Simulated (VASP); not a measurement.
Input of a VASP 6.6.1 run:

POSCAR

```
CdF2
1.0
    0.0000000000      2.6941776810      2.6941776810
    2.6941776810      0.0000000000      2.6941776810
    2.6941776810      2.6941776810      0.0000000000
Cd F
1 2
Direct
    0.0000000000      0.0000000000      0.0000000000
    0.2500000000      0.2500000000      0.2500000000
    0.7500000000      0.7500000000      0.7500000000
```

File INCAR.step1:

```
PREC     = Accurate       # precision mode
ENCUT    = 500            # plane-wave cutoff, eV
EDIFF    = 1E-8           # SCF threshold, eV
ISMEAR   = 0              # smearing method
SIGMA    = 0.01           # smearing width, eV
LREAL    = False          # projectors in reciprocal space
LASPH    = True           # aspherical terms in the spheres
NELM     = 80             # most SCF steps
ALGO     = Normal         # electronic algorithm
LWAVE    = True           # write WAVECAR
LCHARG   = False          # write CHGCAR
GGA      = PE             # functional
```

Contents of INCAR.step2:

```
PREC     = Accurate       # precision mode
ENCUT    = 500            # plane-wave cutoff, eV
EDIFF    = 1E-8           # SCF threshold, eV
ISMEAR   = 0              # smearing method
SIGMA    = 0.01           # smearing width, eV
LREAL    = False          # projectors in reciprocal space
LASPH    = True           # aspherical terms in the spheres
NELM     = 1              # most SCF steps
ALGO     = Exact          # electronic algorithm
LWAVE    = True           # write WAVECAR
LCHARG   = False          # write CHGCAR
GGA      = PE             # functional
NBANDS   = 65             # bands
LOPTICS  = True           # frequency-dependent dielectric function
ISTART   = 1
```

File INCAR.step3:

```
PREC     = Accurate       # precision mode
ENCUT    = 500            # plane-wave cutoff, eV
EDIFF    = 1E-8           # SCF threshold, eV
ISMEAR   = 0              # smearing method
SIGMA    = 0.01           # smearing width, eV
LREAL    = False          # projectors in reciprocal space
LASPH    = True           # aspherical terms in the spheres
ALGO     = EVGW0          # electronic algorithm
LWAVE    = False          # write WAVECAR
LCHARG   = False          # write CHGCAR
GGA      = PE             # functional
NELMGW   = 1            
NBANDS   = 65             # bands
ENCUTGW  = 200.0          # cutoff of the response function
NOMEGA   = 48             # frequency points
PRECFOCK = Fast         
ISTART   = 1            
NBANDSGW = 21
```

File KPOINTS:

```
regular mesh
0
Gamma
  4 4 4
```

Potentials or basis: VASP PAW PBE potentials, release 64 (Cd_GW, F_GW).

Command:

```bash
$ cat potpaw_PBE.64/Cd_GW/POTCAR potpaw_PBE.64/F_GW/POTCAR > POTCAR
$ cp INCAR.step1 INCAR
$ mpirun -np 1 vasp_std > vasp.out
$ cp INCAR.step2 INCAR
$ mpirun -np 1 vasp_std > vasp.out
$ cp INCAR.step3 INCAR
$ mpirun -np 1 vasp_std > vasp.out
```

Q: Predict the quasiparticle gap.

A: 5.41 eV.

Q: Estimate the least direct quasiparticle gap.

A: 6.34 eV.

Q: Estimate the band gap on the k mesh, mean-field level.

A: 3.09 eV, indirect (least direct gap 3.58 eV).

Caveat: the k points lie up to 0.50 Å⁻¹ apart; bands, screening cutoff and mesh are small and nothing is extrapolated, so the quasiparticle values aren't converged. A k mesh can miss the band edges.

Cost: the VASP run behind this (3 atoms in its input) took 2.3 min of wall time on one MPI rank of Intel Xeon 6975P-C. The host was shared with other jobs.
